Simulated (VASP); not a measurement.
# Mn (P6_3/mmc) in VASP: notebook, part 2 of 2

VASP 6.6.1. Earlier steps stand in the parts before.

## Step 3: Single point, PBEsol (strain +0.030 along x and y, +0.030 along z)

Input file INCAR:

```
PREC = Accurate
ENCUT = 520
EDIFF = 1E-7
ISMEAR = 0
SIGMA = 0.15
LREAL = False
LASPH = True
NELM = 80
ALGO = Fast
ISIF = 2
LWAVE = False
LCHARG = False
GGA = PS
NBANDS = 20
```

Input file KPOINTS:

```
regular mesh
0
Gamma
  21 21 12
```

Input file POSCAR:

```
Mn
1.0
    2.5581551436      0.0000000000      0.0000000000
   -1.2790775718      2.2154273412      0.0000000000
    0.0000000000      0.0000000000      4.1469808500
Mn
2
Direct
    0.6666666667      0.3333333333      0.7500000000
    0.3333333333      0.6666666667      0.2500000000
```

Potentials or basis: VASP PAW PBE potentials, release 64 (Mn_pv).

Launch:

```sh
cat potpaw_PBE.64/Mn_pv/POTCAR > POTCAR
mpirun -np 1 vasp_std > vasp.out
```

OUTCAR:

```text
PREC = Accurate
   ENCUT = 520
   EDIFF = 1E-7
   ISMEAR = 0
   LREAL = False
   LASPH = True
   NELM = 80
   ISIF = 2
   GGA = PS

 ion  position               nearest neighbor table
   1  0.667  0.333  0.750-   2 2.55   2 2.55   2 2.55   2 2.55   2 2.55   2 2.55
   2  0.333  0.667  0.250-   1 2.55   1 2.55   1 2.55   1 2.55   1 2.55   1 2.55

  LATTYP: Found a hexagonal cell.
 ALAT       =     2.5581551436
 C/A-ratio  =     1.6210826229

  Lattice vectors:

 A1 = (   2.5581551436,   0.0000000000,   0.0000000000)
 A2 = (  -1.2790775718,   2.2154273412,   0.0000000000)
 A3 = (   0.0000000000,   0.0000000000,   4.1469808500)

Analysis of symmetry for initial positions (statically):
=====================================================================
 Subroutine PRICEL returns:
 Original cell was already a primitive cell.

 Routine SETGRP: Setting up the symmetry group for a
 hexagonal supercell.

 Subroutine GETGRP returns: Found 24 space group operations
 (whereof 12 operations were pure point group operations)
 out of a pool of 24 trial point group operations.

The static configuration has the point symmetry D_3d.
 The point group associated with its full space group is D_6h.

Analysis of symmetry for dynamics (positions and initial velocities):
=====================================================================
 Subroutine PRICEL returns:
 Original cell was already a primitive cell.

 Routine SETGRP: Setting up the symmetry group for a
 hexagonal supercell.

 Subroutine GETGRP returns: Found 24 space group operations
 (whereof 12 operations were pure point group operations)
 out of a pool of 24 trial point group operations.

The dynamic configuration has the point symmetry D_3d.
 The point group associated with its full space group is D_6h.

 Subroutine INISYM returns: Found 24 space group operations
 (whereof 12 operations are pure point group operations),
 and found     1 'primitive' translations

----------------------------------------------------------------------------------------

                                     Primitive cell

  volume of cell :      23.5026

  direct lattice vectors                    reciprocal lattice vectors
     2.558155144  0.000000000  0.000000000     0.390906706  0.225690092  0.000000000
    -1.279077572  2.215427341  0.000000000     0.000000000  0.451380184  0.000000000
     0.000000000  0.000000000  4.146980850     0.000000000  0.000000000  0.241139286

  length of vectors
     2.558155144  2.558155144  4.146980850     0.451380184  0.451380184  0.241139286

  position of ions in fractional coordinates (direct lattice)
     0.666666667  0.333333333  0.750000000
     0.333333333  0.666666667  0.250000000

  ion indices of the primitive-cell ions
   primitive index   ion index
                 1           1
                 2           2

----------------------------------------------------------------------------------------

 KPOINTS: regular mesh

Automatic generation of k-mesh.
 Grid dimensions read from file:
 generate k-points for:   21   21   12

 Generating k-lattice:

  Cartesian coordinates                     Fractional coordinates (reciprocal lattice)
     0.018614605  0.010747147  0.000000000     0.047619048  0.000000000  0.000000000
     0.000000000  0.021494294  0.000000000     0.000000000  0.047619048  0.000000000
     0.000000000  0.000000000  0.020094940     0.000000000  0.000000000  0.083333333

  Length of vectors
     0.021494294  0.021494294  0.020094940

  Shift w.r.t. Gamma in fractional coordinates (k-lattice)
     0.000000000  0.000000000  0.000000000

 Subroutine IBZKPT returns following result:
 ===========================================

 Found    336 irreducible k-points:

 Following reciprocal coordinates:
            Coordinates               Weight
  0.000000  0.000000  0.000000      1.000000
  0.047619  0.000000  0.000000      6.000000
  0.095238  0.000000  0.000000      6.000000
  0.142857  0.000000  0.000000      6.000000
  0.190476  0.000000  0.000000      6.000000
  0.238095  0.000000  0.000000      6.000000
[... 16 lines left out ...]
  0.142857  0.095238  0.000000     12.000000
  0.190476  0.095238  0.000000     12.000000
 [... further k-points ...]
   k-points           NKPTS =    336   k-points in BZ     NKDIM =    336   number of bands    NBANDS=     20
   number of dos      NEDOS =    301   number of ions     NIONS =      2
   total plane-waves  NPLWV =  12800
   dimension x,y,z NGX =    20 NGY =   20 NGZ =   32
   dimension x,y,z NGXF=    40 NGYF=   40 NGZF=   64
   ions per type =               2
   NGX,Y,Z   is equivalent  to a cutoff of  13.00, 13.00, 12.83 a.u.
   NGXF,Y,Z  is equivalent  to a cutoff of  25.99, 25.99, 25.66 a.u.
 SYSTEM =  unknown system
   PREC   = accura    normal or accurate (medium, high low for compatibility)
   ISTART =      0    job   : 0-new  1-cont  2-samecut
   ICHARG =      2    charge: 1-file 2-atom 10-const
   ISPIN  =      1    spin polarized calculation?
   LNONCOLLINEAR =      F non collinear calculations
   LSORBIT =      F    spin-orbit coupling
   LASPH  =      T    aspherical Exc in radial PAW
   ENCUT  =  520.0 eV  38.22 Ry    6.18 a.u.   4.76  4.76  7.71*2*pi/ulx,y,z
   NELM   =     80;   NELMIN=  2; NELMDL= -5     # of ELM steps
   EDIFF  = 0.1E-06   stopping-criterion for ELM
   LREAL  =      F    real-space projection
   EDIFFG = 0.1E-05   stopping-criterion for IOM
   NSW    =      0    number of steps for IOM
   IBRION =     -1    ionic relax: 0-MD 1-quasi-New 2-CG
   NFREE  =      0    steps in history (QN), initial steepest desc. (CG)
   ISIF   =      2    stress and relaxation
   ISYM   =      2    0-nonsym 1-usesym 2-fastsym
   POTIM  = 0.5000    time-step for ionic-motion
   TEBEG  =    0.0;   TEEND  =   0.0 temperature during run
   PSTRESS=    0.0 pullay stress
   NELECT =      26.0000    total number of electrons
   NUPDOWN=      -1.0000    fix difference up-down
   EMIN   =  10.00;   EMAX   =-10.00  energy-range for DOS
   EFERMI =   0.00;   METHOD = LEGACY
   ISMEAR =     0;   SIGMA  =   0.15  broadening in eV -4-tet -1-fermi 0-gaus
   EFERMI_NEDOS =   21; number of points for ismear=-14 and -15
   IALGO  =     68    algorithm
   IMIX   =      4    mixing-type and parameters
     AMIX     =   0.40;   BMIX     =  1.00
     AMIX_MAG =   1.60;   BMIX_MAG =  1.00
  volume/ion in A,a.u.               =      11.75        79.30
  Fermi-wavevector in a.u.,A,eV,Ry     =   1.693144  3.199578 39.004303  2.866735
  Thomas-Fermi vector in A             =   2.774603
   LORBIT       =      0    0 simple, 1 ext, 2 COOP (PROOUT), +10 PAW based schemes
   GGA     = PS    functional components
   LHFCALC =     F    Hartree Fock is set to
   AEXX    =    0.0000 exact exchange contribution
   IVDW    =     0    specifies the selected vdW correction
   LEPSILON=     F    determine dielectric tensor
   LRPA    =     F    only Hartree local field effects (RPA)
 non-spin polarized calculation
 RMM-DIIS sequential band-by-band and
 Gauss-broadening in eV      SIGMA  =   0.15
  energy-cutoff  :      520.00
  volume of cell :       23.50
 maximum number of plane-waves:       655
 NGX is ok and might be reduce to    20
   NGX =  9   NGY =  9   NGZ = 15

 number of electron      25.9999979 magnetization

 Free energy of the ion-electron system (eV)
  ---------------------------------------------------
  ext. energy  EPLUGINS =         0.00000000
  ---------------------------------------------------
  free energy    TOTEN  =       -19.12806699 eV

  energy without entropy =      -19.09256464  energy(sigma->0) =      -19.11031581

 E-fermi :   8.9918     XC(G=0): -13.6499

 val. band max:        8.9916733212   @ k =   0.2381   0.1429   0.5000
 cond. band min:       8.9936028553   @ k =   0.4286   0.0000   0.1667
 fundamental gap:      0.0019295341
 Fermi energy:         8.9918223680

 k-point     1 :       0.0000    0.0000    0.0000
  band No.  band energies     occupation
      1     -39.0007      2.00000
      2     -38.5062      2.00000
      3     -38.5062      2.00000
      4     -38.4267      2.00000
      5     -38.4267      2.00000
      6     -38.4202      2.00000
[... 12 lines left out ...]
     19      17.2791      0.00000
     20      29.1274      0.00000

 k-point     2 :       0.0476    0.0000    0.0000
  band No.  band energies     occupation
      1     -38.9965      2.00000
      2     -38.5156      2.00000
      3     -38.5093      2.00000
      4     -38.4365      2.00000
      5     -38.4282      2.00000
      6     -38.4218      2.00000
[... 498 lines left out ...]
 k-point    24 :       0.1905    0.0952    0.0000
  band No.  band energies     occupation
      1     -38.8943      2.00000
      2     -38.7057      2.00000
      3     -38.6583      2.00000
      4     -38.5623      2.00000
      5     -38.4759      2.00000
      6     -38.4664      2.00000
[... 12 lines left out ...]
     19      17.4618      0.00000
     20      23.0214      0.00000

 [... further k-points ...]
[... 5 lines left out ...]
  --------------------------------------------------------------------------------------
  -------------------------------------------------------------------------------------
  Total       -4.3712823     -4.3712823     -4.5160641      0.0000000      0.0000000     -0.0000000
  in kB     -297.9909067   -297.9909067   -307.8607018      0.0000000      0.0000000     -0.0000000
  external PRESSURE =    -301.2808384 kB  Pullay stress =       0.0000000 kB

 VOLUME and BASIS-vectors are now :
 -----------------------------------------------------------------------------
  energy-cutoff  :      520.00
  volume of cell :       23.50
      direct lattice vectors                 reciprocal lattice vectors
     2.558155144  0.000000000  0.000000000     0.390906706  0.225690092  0.000000000
    -1.279077572  2.215427341  0.000000000     0.000000000  0.451380184  0.000000000
     0.000000000  0.000000000  4.146980850     0.000000000  0.000000000  0.241139286

 POSITION                                       TOTAL-FORCE (eV/Angst)
 -----------------------------------------------------------------------------------
      1.27908      0.73848      3.11024        -0.000000      0.000000      0.000000
     -0.00000      1.47695      1.03675         0.000000     -0.000000      0.000000
 -----------------------------------------------------------------------------------
    total drift:                               -0.000000      0.000000     -0.000000

  FREE ENERGIE OF THE ION-ELECTRON SYSTEM (eV)
  ---------------------------------------------------
  free  energy   TOTEN  =       -19.1280669883 eV

  energy  without entropy=      -19.0925646411  energy(sigma->0) =      -19.11031581
```

It took 74 s on 1 thread of Intel Xeon 6975P-C (Granite Rapids), shared host; peak memory 0.23 GiB.

What came out:

```
Free energy            : -19.1281 eV
Pressure               : -30.1 GPa
Band gap on the k mesh : zero (band 13 reaches 9.86 eV, above the bottom of band 14 at 8.10 eV)
```

Caveat: the cell differs from its parent crystal (strain +0.030 along x and y, +0.030 along z); the PAW data sets were made with another functional, which shifts forces and pressure a little; the run has no spin polarisation.
